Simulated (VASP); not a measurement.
# Nd4As (Cmmm) in VASP: relaxation of cell and atoms with PBE

Aim: the relaxation of cell and atoms of Nd4As with PBE.

All numbers are computed with VASP 6.6.1; they aren't measurements. Logs are shortened: lines on timing, memory, paths and dates and some standing lists are left out, and cuts for length are marked.

## Step 1: The cell of the first run

Symmetry: Cmmm, No. 65, orthorhombic system. Conventional cell: a = 7.967 Å, b = 10.854 Å, c = 4.051 Å, α = 90.00°, β = 90.00°, γ = 90.00°. Within 3.8 Å of Nd (site symmetry m2m) lie 1 As at 2.89 Å and 4 Nd at 3.77 Å. Within 4.2 Å of Nd (site symmetry 2mm) lie 2 As at 2.90 Å and 12 Nd at 3.77 to 4.14 Å. Within 3.8 Å of As (site symmetry mmm) lie 6 Nd at 2.89 to 2.90 Å.

The cell was generated, and may not be a known phase.

## Step 2: Relaxation of cell and atoms, PBE

Contents of INCAR:

```
PREC = Accurate ; ENCUT = 500
EDIFF = 1E-7 ; ISMEAR = 0
SIGMA = 0.1 ; LREAL = F
LASPH = T ; NELM = 200
ALGO = Normal ; ISIF = 3
LWAVE = F ; LCHARG = F
GGA = PE ; IBRION = 2
NSW = 100 ; EDIFFG = -0.01
GGA_COMPAT = F ; NELMIN = 4
LMAXMIX = 6
```

Contents of KPOINTS:

```
Automatic mesh
0
Gamma
  6 6 10
```

Contents of POSCAR:

```
Nd4As
1.0
    3.9833667091     -5.4269959015      0.0000000000
    3.9833667091      5.4269959015      0.0000000000
    0.0000000000      0.0000000000      4.0514505319
Nd As
4 1
Direct
    0.7658108516      0.2341891484      0.5000000000
    0.2399890592      0.2399890592      0.0000000000
    0.7600109408      0.7600109408      0.0000000000
    0.2341891484      0.7658108516      0.5000000000
    0.5000000000      0.5000000000      0.5000000000
```

Potentials or basis: VASP PAW PBE potentials, release 64 (Nd_3, As), 4f in core.

The run is started by

```sh
cat potpaw_PBE.64/Nd_3/POTCAR potpaw_PBE.64/As/POTCAR > POTCAR
mpirun -np 1 vasp_std > vasp.out
```

OUTCAR:

```text
PREC = Accurate
   ENCUT = 500
   EDIFF = 1E-7
   ISMEAR = 0
   LREAL = F
   LASPH = T
   NELM = 200
   ISIF = 3
   GGA = PE
   IBRION = 2
   NSW = 100
   EDIFFG = -0.01
   NELMIN = 4

 ion  position               nearest neighbor table
   1  0.766  0.234  0.500-   5 2.89   3 3.77   2 3.77   2 3.77   3 3.77
   2  0.240  0.240  0.000-   5 2.90   5 2.90   1 3.77   1 3.77   4 3.77   4 3.77
   3  0.760  0.760  0.000-   5 2.90   5 2.90   1 3.77   1 3.77   4 3.77   4 3.77
   4  0.234  0.766  0.500-   5 2.89   3 3.77   2 3.77   2 3.77   3 3.77
   5  0.500  0.500  0.500-   1 2.89   4 2.89   3 2.90   2 2.90   2 2.90   3 2.90

  LATTYP: Found a base centered orthorhombic cell.
 ALAT       =     7.9667334182
 B/A-ratio  =     1.3624143339
 C/A-ratio  =     0.5085460149

  Lattice vectors:

 A1 = (   3.9833667091,  -5.4269959015,   0.0000000000)
 A2 = (   3.9833667091,   5.4269959015,   0.0000000000)
 A3 = (   0.0000000000,   0.0000000000,   4.0514505319)

Analysis of symmetry for initial positions (statically):
=====================================================================
 Subroutine PRICEL returns:
 Original cell was already a primitive cell.

 Routine SETGRP: Setting up the symmetry group for a
 base centered orthorhombic supercell.

 Subroutine GETGRP returns: Found  8 space group operations
 (whereof  8 operations were pure point group operations)
 out of a pool of  8 trial point group operations.

The static configuration has the point symmetry D_2h.

Analysis of symmetry for dynamics (positions and initial velocities):
=====================================================================
 Subroutine PRICEL returns:
 Original cell was already a primitive cell.

 Routine SETGRP: Setting up the symmetry group for a
 base centered orthorhombic supercell.

 Subroutine GETGRP returns: Found  8 space group operations
 (whereof  8 operations were pure point group operations)
 out of a pool of  8 trial point group operations.

The dynamic configuration has the point symmetry D_2h.

 Subroutine INISYM returns: Found  8 space group operations
 (whereof  8 operations are pure point group operations),
 and found     1 'primitive' translations

----------------------------------------------------------------------------------------

                                     Primitive cell

  volume of cell :     175.1662

[... 101 lines left out ...]
   ISYM   =      2    0-nonsym 1-usesym 2-fastsym
   POTIM  = 0.5000    time-step for ionic-motion
   TEBEG  =    0.0;   TEEND  =   0.0 temperature during run
   PSTRESS=    0.0 pullay stress
   NELECT =      49.0000    total number of electrons
   NUPDOWN=      -1.0000    fix difference up-down
   EMIN   =  10.00;   EMAX   =-10.00  energy-range for DOS
   EFERMI =   0.00;   METHOD = LEGACY
   ISMEAR =     0;   SIGMA  =   0.10  broadening in eV -4-tet -1-fermi 0-gaus
   EFERMI_NEDOS =   21; number of points for ismear=-14 and -15
   IALGO  =     38    algorithm
   IMIX   =      4    mixing-type and parameters
     AMIX     =   0.40;   BMIX     =  1.00
     AMIX_MAG =   1.60;   BMIX_MAG =  1.00
  volume/ion in A,a.u.               =      35.03       236.42
  Fermi-wavevector in a.u.,A,eV,Ry     =   1.070673  2.023278 15.596905  1.146340
  Thomas-Fermi vector in A             =   2.206390
   LORBIT       =      0    0 simple, 1 ext, 2 COOP (PROOUT), +10 PAW based schemes
   GGA     = PE    functional components
   LHFCALC =     F    Hartree Fock is set to
   AEXX    =    0.0000 exact exchange contribution
   IVDW    =     0    specifies the selected vdW correction
   LEPSILON=     F    determine dielectric tensor
   LRPA    =     F    only Hartree local field effects (RPA)
 conjugate gradient relaxation of ions
 non-spin polarized calculation
 Gauss-broadening in eV      SIGMA  =   0.10
  energy-cutoff  :      500.00
  volume of cell :      175.17
 maximum number of plane-waves:      4475
 NGX is ok and might be reduce to    50

--------------------------------------- Ionic step        1  -------------------------------------------

 number of electron      49.0000001 magnetization

 Free energy of the ion-electron system (eV)
  ---------------------------------------------------
  ext. energy  EPLUGINS =         0.00000000
  ---------------------------------------------------
  free energy    TOTEN  =       -25.42558891 eV

  energy without entropy =      -25.38820485  energy(sigma->0) =      -25.40689688

------------------------ aborting loop because EDIFF is reached ----------------------------------------

  FORCE on cell =-STRESS in cart. coord.  units (eV):
  Direction    XX          YY          ZZ          XY          YZ          ZX
  --------------------------------------------------------------------------------------
  -------------------------------------------------------------------------------------
  Total        0.2997879      0.3507703      0.4046668      0.0000000      0.0000000      0.0000000
  in kB        2.7420435      3.2083596      3.7013300      0.0000000      0.0000000      0.0000000
  external PRESSURE =       3.2172444 kB  Pullay stress =       0.0000000 kB
[... 143 lines left out ...]
--------------------------------------- Ionic step        5  -------------------------------------------

 number of electron      49.0000002 magnetization

 Free energy of the ion-electron system (eV)
  ---------------------------------------------------
  ext. energy  EPLUGINS =         0.00000000
  ---------------------------------------------------
  free energy    TOTEN  =       -25.42708335 eV

  energy without entropy =      -25.38973153  energy(sigma->0) =      -25.40840744

 E-fermi :   3.0644     XC(G=0):  -9.3066

 val. band max:        3.0633393709   @ k =   0.1667   0.0000   0.4000
 cond. band min:       3.0722643323   @ k =   0.5000   0.5000   0.0000
 fundamental gap:      0.0089249614
 Fermi energy:         3.0643802779

 k-point     1 :       0.0000    0.0000    0.0000
  band No.  band energies     occupation
      1     -35.1097      2.00000
      2     -35.0904      2.00000
      3     -34.8483      2.00000
      4     -34.8364      2.00000
      5     -16.4933      2.00000
      6     -16.4680      2.00000
[... 757 lines left out ...]
     28       4.0148      0.00000
     29       4.1386      0.00000

 [... further k-points ...]

------------------------ aborting loop because EDIFF is reached ----------------------------------------

  FORCE on cell =-STRESS in cart. coord.  units (eV):
  Direction    XX          YY          ZZ          XY          YZ          ZX
  --------------------------------------------------------------------------------------
  -------------------------------------------------------------------------------------
  Total        0.0122631      0.0172361     -0.0260012      0.0000000      0.0000000      0.0000000
  in kB        0.1113136      0.1564535     -0.2360160      0.0000000      0.0000000      0.0000000
  external PRESSURE =       0.0105837 kB  Pullay stress =       0.0000000 kB
[... 20 lines left out ...]
  FREE ENERGIE OF THE ION-ELECTRON SYSTEM (eV)
  ---------------------------------------------------
  free  energy   TOTEN  =       -25.4270833496 eV

  energy  without entropy=      -25.3897315339  energy(sigma->0) =      -25.40840744

 reached required accuracy - stopping structural energy minimisation
```

Wall time 11 min (1 thread of AMD EPYC 9R45 (Zen 5), shared host); peak memory 0.46 GiB.

What came out:

| Item | Value |
| --- | --- |
| Free energy | -25.4271 eV |
| Relaxed volume | 35.30 Å³/atom |
| Relaxed cell | a = 6.746 Å, b = 6.746 Å, c = 4.069 Å, α = 90.00°, β = 90.00°, γ = 107.59° |
| Space group after relaxing (to 0.1 Å) | Cmmm (No. 65) |
| Energy gained by relaxing | 0.3 meV/atom |
| Ionic steps | 5 |
| Pressure after relaxing | 0.0 GPa |
| Largest force after relaxing | 0.007 eV/Å |
| Band gap on the k mesh | zero (an odd number of electrons rules out a gap without spin polarisation) |

Forces on the atoms (eV/Å):
```
Nd   0.000  0.007  0.000
Nd  -0.006  0.000  0.000
Nd   0.006  0.000  0.000
Nd   0.000 -0.007  0.000
As   0.000  0.000  0.000
```

The path:
| step | energy change (eV) | largest force (eV/Å) | pressure (GPa) | volume (Å³) |
| --- | --- | --- | --- | --- |
| 1 | 0.0000 | 0.0402 | 0.32 | 175.17 |
| 2 | -0.0012 | 0.0275 | -0.13 | 176.96 |
| 3 | -0.0014 | 0.0180 | 0.00 | 176.45 |
| 4 | -0.0014 | 0.0150 | 0.00 | 176.47 |
| 5 | -0.0015 | 0.0068 | 0.00 | 176.51 |

Final structure:
```
CELL_PARAMETERS angstrom
3.98463 -5.44375 0.00000
3.98463 5.44375 0.00000
0.00000 0.00000 4.06862
ATOMIC_POSITIONS crystal
Nd 0.76555 0.23445 0.50000
Nd 0.23976 0.23976 0.00000
Nd 0.76024 0.76024 0.00000
Nd 0.23445 0.76555 0.50000
As 0.50000 0.50000 0.50000
```

Caveat: spin-orbit coupling is left out, which moves the levels of the heavy elements; the 4f electrons are frozen in the core, so they carry no moment and show no levels. Spin polarisation is off, so any magnetic state and its effect on volume and gap are missing.
